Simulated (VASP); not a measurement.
Input of a VASP 6.6.1 run:

INCAR

```
PREC     = Accurate       # precision mode
ENCUT    = 500            # plane-wave cutoff, eV
EDIFF    = 1E-6           # SCF threshold, eV
ISMEAR   = 0              # smearing method
SIGMA    = 0.1            # smearing width, eV
LREAL    = F              # projectors in reciprocal space
LASPH    = T              # aspherical terms in the spheres
NELM     = 120            # most SCF steps
ALGO     = Normal         # electronic algorithm
ISIF     = 2              # what is computed and relaxed
LWAVE    = F              # write WAVECAR
LCHARG   = T              # write CHGCAR
GGA      = PE             # functional
LELF     = T              # ELF
LVHAR    = T            
NBANDS   = 26             # bands
GGA_COMPAT= F
```

File KPOINTS:

```
Automatic mesh
0
Gamma
  10 10 10
```

POSCAR

```
Si5Ge
1.0
    0.0000000000      3.6288950583      3.6288950583
    3.6288950583      0.0000000000      3.6288950583
    3.6288950583      3.6288950583      0.0000000000
Si Ge
5 1
Direct
    0.2500000000      0.2500000000      0.2500000000
    0.6247997913      0.1256006261      0.6247997913
    0.6247997913      0.6247997913      0.1256006261
    0.6247997913      0.6247997913      0.6247997913
    0.1256006261      0.6247997913      0.6247997913
    0.0000000000      0.0000000000      0.0000000000
```

Potentials or basis: VASP PAW PBE potentials, release 64 (Si, Ge_d).

Command:

```sh
$ cat potpaw_PBE.64/Si/POTCAR potpaw_PBE.64/Ge_d/POTCAR > POTCAR
$ mpirun -np 1 vasp_std > vasp.out
```

Question: Estimate the band gap on the k mesh.

Answer: Zero (bands 17 and 18 overlap by 3.01 eV).

Question: Predict the pressure.

Answer: 0.0 GPa.

Forces on the atoms (eV/Å):
```
Si   0.000  0.000  0.000
Si  -0.001  0.001 -0.001
Si  -0.001 -0.001  0.001
Si   0.001  0.001  0.001
Si   0.001 -0.001 -0.001
Ge   0.000  0.000  0.000
```

Cost: the PBE single point behind this (6 atoms in its input) needed 96 s of wall time on one MPI rank of Intel Xeon 8481C. The host was shared, so the time is rough.
